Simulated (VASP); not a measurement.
# SnBr3 (Im-3m) in VASP: single point with PBE

Aim: the single point of SnBr3 with PBE.

Program: VASP 6.6.1. These are calculated values, not measurements. Logs are shortened: lines on timing, memory, paths and dates and some standing lists are left out, and cuts for length are marked.

### Step 1. The cell of the first run

It takes space group Im-3m (No. 229, cubic). Conventional cell: a = 6.338 Å, b = 6.338 Å, c = 6.338 Å, α = 90.00°, β = 90.00°, γ = 90.00°. Sn (site symmetry m-3m) has 6 Br at 3.17 Å within 4.2 Å. Within 4.2 Å of Br (site symmetry 4/mmm) lie 2 Sn at 3.17 Å and 4 Br at 3.17 Å.

The cell was generated, and may not be a known phase.

### Step 2. Single point, PBE

The input, INCAR:

```
PREC = Accurate ; ENCUT = 500
EDIFF = 1E-6 ; ISMEAR = 0
SIGMA = 0.2 ; LREAL = False
LASPH = True ; NELM = 120
ALGO = Normal ; ISIF = 2
LWAVE = False ; LCHARG = True
GGA = PE ; LELF = True
LVHAR = True ; NBANDS = 26
GGA_COMPAT = False
```

The input, KPOINTS:

```
Automatic mesh
0
Gamma
  4 4 4
```

The input, POSCAR:

```
SnBr3
1.0
   -3.1692382813      3.1692382813      3.1692382813
    3.1692382813     -3.1692382813      3.1692382813
    3.1692382813      3.1692382813     -3.1692382813
Sn Br
1 3
Direct
    0.0000000000      0.0000000000      0.0000000000
    0.0000000000      0.5000000000      0.5000000000
    0.5000000000      0.0000000000      0.5000000000
    0.5000000000      0.5000000000      0.0000000000
```

Potentials or basis: VASP PAW PBE potentials, release 64 (Sn_d, Br).

Started as:

```sh
> cat potpaw_PBE.64/Sn_d/POTCAR potpaw_PBE.64/Br/POTCAR > POTCAR
> mpirun -np 1 vasp_std > vasp.out
```

OUTCAR:

```text
PREC = Accurate
   ENCUT = 500
   EDIFF = 1E-6
   ISMEAR = 0
   LREAL = False
   LASPH = True
   NELM = 120
   ISIF = 2
   GGA = PE

 ion  position               nearest neighbor table
   1  0.000  0.000  0.000-   2 3.17   3 3.17   4 3.17   2 3.17   3 3.17   4 3.17
   2  0.000  0.500  0.500-   1 3.17   1 3.17
   3  0.500  0.000  0.500-   1 3.17   1 3.17
   4  0.500  0.500  0.000-   1 3.17   1 3.17

  LATTYP: Found a body centered cubic cell.
 ALAT       =     6.3384765626

  Lattice vectors:

 A1 = (  -3.1692382813,   3.1692382813,   3.1692382813)
 A2 = (   3.1692382813,  -3.1692382813,   3.1692382813)
 A3 = (   3.1692382813,   3.1692382813,  -3.1692382813)

Analysis of symmetry for initial positions (statically):
=====================================================================
 Subroutine PRICEL returns:
 Original cell was already a primitive cell.

 Routine SETGRP: Setting up the symmetry group for a
 body centered cubic supercell.

 Subroutine GETGRP returns: Found 48 space group operations
 (whereof 48 operations were pure point group operations)
 out of a pool of 48 trial point group operations.

The static configuration has the point symmetry O_h .

Analysis of symmetry for dynamics (positions and initial velocities):
=====================================================================
 Subroutine PRICEL returns:
 Original cell was already a primitive cell.

 Routine SETGRP: Setting up the symmetry group for a
 body centered cubic supercell.

 Subroutine GETGRP returns: Found 48 space group operations
 (whereof 48 operations were pure point group operations)
 out of a pool of 48 trial point group operations.

The dynamic configuration has the point symmetry O_h .

 Subroutine INISYM returns: Found 48 space group operations
 (whereof 48 operations are pure point group operations),
 and found     1 'primitive' translations

----------------------------------------------------------------------------------------

                                     Primitive cell

  volume of cell :     127.3282

  direct lattice vectors                    reciprocal lattice vectors
    -3.169238281  3.169238281  3.169238281     0.000000000  0.157766616  0.157766616
     3.169238281 -3.169238281  3.169238281     0.157766616  0.000000000  0.157766616
     3.169238281  3.169238281 -3.169238281     0.157766616  0.157766616  0.000000000

  length of vectors
     5.489281725  5.489281725  5.489281725     0.223115689  0.223115689  0.223115689

  position of ions in fractional coordinates (direct lattice)
     0.000000000  0.000000000  0.000000000
     0.000000000  0.500000000  0.500000000
     0.500000000  0.000000000  0.500000000
     0.500000000  0.500000000  0.000000000

  ion indices of the primitive-cell ions
   primitive index   ion index
                 1           1
                 2           2
                 3           3
                 4           4

----------------------------------------------------------------------------------------

 KPOINTS: Automatic mesh

Automatic generation of k-mesh.
 Grid dimensions read from file:
 generate k-points for:    4    4    4

 Generating k-lattice:

  Cartesian coordinates                     Fractional coordinates (reciprocal lattice)
     0.000000000  0.039441654  0.039441654     0.250000000  0.000000000  0.000000000
     0.039441654  0.000000000  0.039441654     0.000000000  0.250000000  0.000000000
     0.039441654  0.039441654  0.000000000     0.000000000  0.000000000  0.250000000

  Length of vectors
     0.055778922  0.055778922  0.055778922

  Shift w.r.t. Gamma in fractional coordinates (k-lattice)
     0.000000000  0.000000000  0.000000000

 Subroutine IBZKPT returns following result:
 ===========================================

 Found      8 irreducible k-points:

 Following reciprocal coordinates:
            Coordinates               Weight
  0.000000  0.000000  0.000000      1.000000
  0.250000  0.000000  0.000000     12.000000
  0.500000  0.000000  0.000000      6.000000
  0.250000  0.250000  0.000000     24.000000
  0.250000  0.250000  0.250000      2.000000
 -0.250000  0.250000  0.250000      6.000000
  0.500000  0.500000  0.250000     12.000000
  0.500000  0.500000  0.500000      1.000000
   k-points           NKPTS =      8   k-points in BZ     NKDIM =      8   number of bands    NBANDS=     26
   number of dos      NEDOS =    301   number of ions     NIONS =      4
   total plane-waves  NPLWV =  64000
   dimension x,y,z NGX =    40 NGY =   40 NGZ =   40
   dimension x,y,z NGXF=    80 NGYF=   80 NGZF=   80
   ions per type =               1   3
   NGX,Y,Z   is equivalent  to a cutoff of  12.11, 12.11, 12.11 a.u.
   NGXF,Y,Z  is equivalent  to a cutoff of  24.23, 24.23, 24.23 a.u.
 SYSTEM =  unknown system
   PREC   = accura    normal or accurate (medium, high low for compatibility)
   ISTART =      0    job   : 0-new  1-cont  2-samecut
   ICHARG =      2    charge: 1-file 2-atom 10-const
   ISPIN  =      1    spin polarized calculation?
   LNONCOLLINEAR =      F non collinear calculations
   LSORBIT =      F    spin-orbit coupling
   LASPH  =      T    aspherical Exc in radial PAW
   ENCUT  =  500.0 eV  36.75 Ry    6.06 a.u.  10.01 10.01 10.01*2*pi/ulx,y,z
   NELM   =    120;   NELMIN=  2; NELMDL= -5     # of ELM steps
   EDIFF  = 0.1E-05   stopping-criterion for ELM
   LREAL  =      F    real-space projection
   EDIFFG = 0.1E-04   stopping-criterion for IOM
   NSW    =      0    number of steps for IOM
   IBRION =     -1    ionic relax: 0-MD 1-quasi-New 2-CG
   NFREE  =      0    steps in history (QN), initial steepest desc. (CG)
   ISIF   =      2    stress and relaxation
   ISYM   =      2    0-nonsym 1-usesym 2-fastsym
   POTIM  = 0.5000    time-step for ionic-motion
   TEBEG  =    0.0;   TEEND  =   0.0 temperature during run
   PSTRESS=    0.0 pullay stress
   NELECT =      35.0000    total number of electrons
   NUPDOWN=      -1.0000    fix difference up-down
   EMIN   =  10.00;   EMAX   =-10.00  energy-range for DOS
   EFERMI =   0.00;   METHOD = LEGACY
   ISMEAR =     0;   SIGMA  =   0.20  broadening in eV -4-tet -1-fermi 0-gaus
   EFERMI_NEDOS =   21; number of points for ismear=-14 and -15
   IALGO  =     38    algorithm
   IMIX   =      4    mixing-type and parameters
     AMIX     =   0.40;   BMIX     =  1.00
     AMIX_MAG =   1.60;   BMIX_MAG =  1.00
  volume/ion in A,a.u.               =      31.83       214.81
  Fermi-wavevector in a.u.,A,eV,Ry     =   1.064444  2.011507 15.415945  1.133040
  Thomas-Fermi vector in A             =   2.199962
   LORBIT       =      0    0 simple, 1 ext, 2 COOP (PROOUT), +10 PAW based schemes
   GGA     = PE    functional components
   LHFCALC =     F    Hartree Fock is set to
   AEXX    =    0.0000 exact exchange contribution
   IVDW    =     0    specifies the selected vdW correction
   LEPSILON=     F    determine dielectric tensor
   LRPA    =     F    only Hartree local field effects (RPA)
 non-spin polarized calculation
 Gauss-broadening in eV      SIGMA  =   0.20
  energy-cutoff  :      500.00
  volume of cell :      127.33
 maximum number of plane-waves:      3300
   NGX = 19   NGY = 19   NGZ = 19

 number of electron      34.9999995 magnetization

 Free energy of the ion-electron system (eV)
  ---------------------------------------------------
  ext. energy  EPLUGINS =         0.00000000
  ---------------------------------------------------
  free energy    TOTEN  =        -9.58535917 eV

  energy without entropy =       -9.51208859  energy(sigma->0) =       -9.54872388

 E-fermi :   2.5298     XC(G=0):  -8.5285

 val. band max:        2.4878588458   @ k =   0.0000   0.0000   0.0000
 cond. band min:       2.5483426783   @ k =   0.2500   0.0000   0.0000
 fundamental gap:      0.0604838326
 Fermi energy:         2.5297926456

 k-point     1 :       0.0000    0.0000    0.0000
  band No.  band energies     occupation
      1     -19.8182      2.00000
      2     -19.8182      2.00000
      3     -19.8179      2.00000
      4     -19.8179      2.00000
      5     -19.8179      2.00000
      6     -12.7793      2.00000
[... 18 lines left out ...]
     25       8.9592      0.00000
     26      10.8470      0.00000

 k-point     2 :       0.2500    0.0000    0.0000
  band No.  band energies     occupation
      1     -19.8181      2.00000
      2     -19.8180      2.00000
      3     -19.8178      2.00000
      4     -19.8177      2.00000
      5     -19.8175      2.00000
      6     -12.6146      2.00000
[... 18 lines left out ...]
     25      10.0821      0.00000
     26      11.8655      0.00000

 k-point     3 :       0.5000    0.0000    0.0000
  band No.  band energies     occupation
      1     -19.8181      2.00000
      2     -19.8181      2.00000
      3     -19.8177      2.00000
      4     -19.8175      2.00000
      5     -19.8168      2.00000
      6     -12.3226      2.00000
[... 18 lines left out ...]
     25      10.9126      0.00000
     26      11.0456      0.00000

 k-point     4 :       0.2500    0.2500    0.0000
  band No.  band energies     occupation
      1     -19.8180      2.00000
      2     -19.8179      2.00000
      3     -19.8176      2.00000
      4     -19.8176      2.00000
      5     -19.8170      2.00000
      6     -12.3441      2.00000
[... 18 lines left out ...]
     25      11.4697      0.00000
     26      11.5009      0.00000

 k-point     5 :       0.2500    0.2500    0.2500
  band No.  band energies     occupation
      1     -19.8178      2.00000
      2     -19.8178      2.00000
      3     -19.8178      2.00000
      4     -19.8168      2.00000
      5     -19.8168      2.00000
      6     -11.9786      2.00000
[... 18 lines left out ...]
     25      11.0658      0.00000
     26      12.5787      0.00000

 k-point     6 :      -0.2500    0.2500    0.2500
  band No.  band energies     occupation
      1     -19.8185      2.00000
      2     -19.8178      2.00000
      3     -19.8178      2.00000
      4     -19.8178      2.00000
      5     -19.8174      2.00000
      6     -12.4937      2.00000
[... 18 lines left out ...]
     25      10.2458      0.00000
     26      11.5157      0.00000

 k-point     7 :       0.5000    0.5000    0.2500
  band No.  band energies     occupation
      1     -19.8184      2.00000
      2     -19.8178      2.00000
      3     -19.8178      2.00000
      4     -19.8177      2.00000
      5     -19.8175      2.00000
      6     -12.2767      2.00000
[... 18 lines left out ...]
     25      11.3417      0.00000
     26      11.5020      0.00000

 k-point     8 :       0.5000    0.5000    0.5000
  band No.  band energies     occupation
      1     -19.8189      2.00000
      2     -19.8189      2.00000
      3     -19.8176      2.00000
      4     -19.8176      2.00000
      5     -19.8176      2.00000
      6     -12.2295      2.00000
[... 18 lines left out ...]
     25      11.1435      0.00000
     26      11.1435      0.00000

------------------------ aborting loop because EDIFF is reached ----------------------------------------

  FORCE on cell =-STRESS in cart. coord.  units (eV):
  Direction    XX          YY          ZZ          XY          YZ          ZX
  --------------------------------------------------------------------------------------
  -------------------------------------------------------------------------------------
  Total        0.2455425      0.2455425      0.2455425     -0.0000000     -0.0000000      0.0000000
  in kB        3.0896740      3.0896740      3.0896740     -0.0000000     -0.0000000      0.0000000
  external PRESSURE =       3.0896740 kB  Pullay stress =       0.0000000 kB

 VOLUME and BASIS-vectors are now :
 -----------------------------------------------------------------------------
  energy-cutoff  :      500.00
  volume of cell :      127.33
      direct lattice vectors                 reciprocal lattice vectors
    -3.169238281  3.169238281  3.169238281     0.000000000  0.157766616  0.157766616
     3.169238281 -3.169238281  3.169238281     0.157766616  0.000000000  0.157766616
     3.169238281  3.169238281 -3.169238281     0.157766616  0.157766616  0.000000000

 POSITION                                       TOTAL-FORCE (eV/Angst)
 -----------------------------------------------------------------------------------
      0.00000      0.00000      0.00000         0.000000     -0.000000      0.000000
      3.16924      0.00000      0.00000        -0.000000     -0.000000      0.000000
      0.00000      3.16924      0.00000        -0.000000      0.000000     -0.000000
      0.00000      0.00000      3.16924         0.000000      0.000000      0.000000
 -----------------------------------------------------------------------------------
    total drift:                               -0.000000     -0.000000      0.000000

  FREE ENERGIE OF THE ION-ELECTRON SYSTEM (eV)
  ---------------------------------------------------
  free  energy   TOTEN  =        -9.5853591655 eV

  energy  without entropy=       -9.5120885863  energy(sigma->0) =       -9.54872388
```

Wall time 28 s (1 thread of Intel Xeon 8481C, shared host); peak memory 0.24 GiB.

What came out:

```
Free energy            : -9.5854 eV
Pressure               : 0.3 GPa
Band gap on the k mesh : zero (an odd number of electrons rules out a gap without spin polarisation)
```

Levels at points of the mesh, in eV from the Fermi level:
| k point | band 14 | band 15 | band 16 | band 17 | band 18 | band 19 | band 20 | band 21 |
| --- | --- | --- | --- | --- | --- | --- | --- | --- |
| (0.00, 0.00, 0.00) | -3.63 | -3.63 | -0.04 | -0.04 | -0.04 | 3.74 | 3.74 | 3.74 |
| (0.50, 0.00, 0.00) | -2.48 | -2.29 | -1.91 | -1.33 | 0.09 | 0.96 | 1.06 | 3.17 |
| (0.50, 0.50, 0.50) | -2.86 | -2.86 | 0.13 | 0.13 | 0.13 | 3.58 | 3.58 | 3.58 |

Caveat: spin-orbit coupling is left out, which moves the levels of the heavy elements; an odd number of electrons without spin polarisation forces a metal; a magnetic or distorted state may lie lower.

The gap in the log of VASP goes by the Fermi energy; the results here count the filled bands.